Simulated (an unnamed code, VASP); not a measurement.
Os: VASP beside the unnamed code

File POSCAR:

```
Os
1.0
    0.0000000000      1.9160220500      1.9160220500
    1.9160220500      0.0000000000      1.9160220500
    1.9160220500      1.9160220500      0.0000000000
Os
1
Direct
    0.0000000000      0.0000000000      0.0000000000
```

The input INCAR.step1:

```
ALGO = Normal
EDIFF = 1E-4
ENCUT = 600
GGA = PE
ISMEAR = 0
LASPH = True
LCHARG = False
LREAL = False
LWAVE = True
NELM = 60
PREC = Accurate
SIGMA = 0.1
```

The input INCAR.step2:

```
ALGO = Normal
EDIFF = 1E-6
EDIFFG = -0.01
ENCUT = 600
IBRION = 2
ISIF = 3
ISMEAR = 0
ISTART = 1
LASPH = True
LCHARG = False
LMIXTAU = True
LREAL = False
LWAVE = False
METAGGA = R2SCAN
NELM = 60
NSW = 100
PREC = Accurate
SIGMA = 0.1
```

KPOINTS

```
k-points
0
Gamma
  18 18 18
```

Input for the unnamed code:

```yaml
crystal:
  lattice:
    - [0.0, 1.91602205, 1.91602205]
    - [1.91602205, 0.0, 1.91602205]
    - [1.91602205, 1.91602205, 0.0]
  atoms:
    - { symbol: Os, position: [0.0, 0.0, 0.0] }
basis:
  ecutwfc: 500
kpoints:
  mp_grid: { grid: [18, 18, 18] }
hamiltonian:
  xc: r2scan
scf:
  occupations: { method: gaussian, width: 0.1 }
output:
  forces: true
  stress: true
  eigenvalues: true
relax:
  adjacent_minimum: "off"
  f_tol: 0.01
  max_steps: 80
  cell: { stress_tol: 0.05 }
```

Alike in both runs: task relaxation of cell and atoms; functional r2SCAN; k mesh 18 × 18 × 18; occupations gaussian, width 0.1 eV; no spin polarisation.

```csv
,VASP,unnamed code
version,VASP 6.6.1,unnamed code
potentials or method,"VASP PAW PBE potentials, release 64 (Os)","scalar-relativistic, plane waves, PAW"
plane-wave cutoff (eV),600,500
valence electrons in the cell,8,16
```

The unnamed code gave:

```
gap on the k mesh at the Fermi level, each at its own relaxed structure (eV)  : none
relaxed volume (Å³/atom)                                                      : 14.07
relaxed length of the cell vector where the two differ most in proportion (Å) : 2.710
```

Problem. Estimate VASP's values.

Solution. gap on the k mesh at the Fermi level, each at its own relaxed structure (eV): none; relaxed volume (Å³/atom): 14.10; relaxed length of the cell vector where the two differ most in proportion (Å): 2.712.

VASP's potentials were made for PBE, not for r2SCAN. A gap of «none» marks a metal or a gap that the smearing closes. VASP's potentials hold 8 valence electrons a cell and the unnamed code's 16, so a difference there can come from the potentials and not from the codes.

Spin-orbit coupling is off throughout.
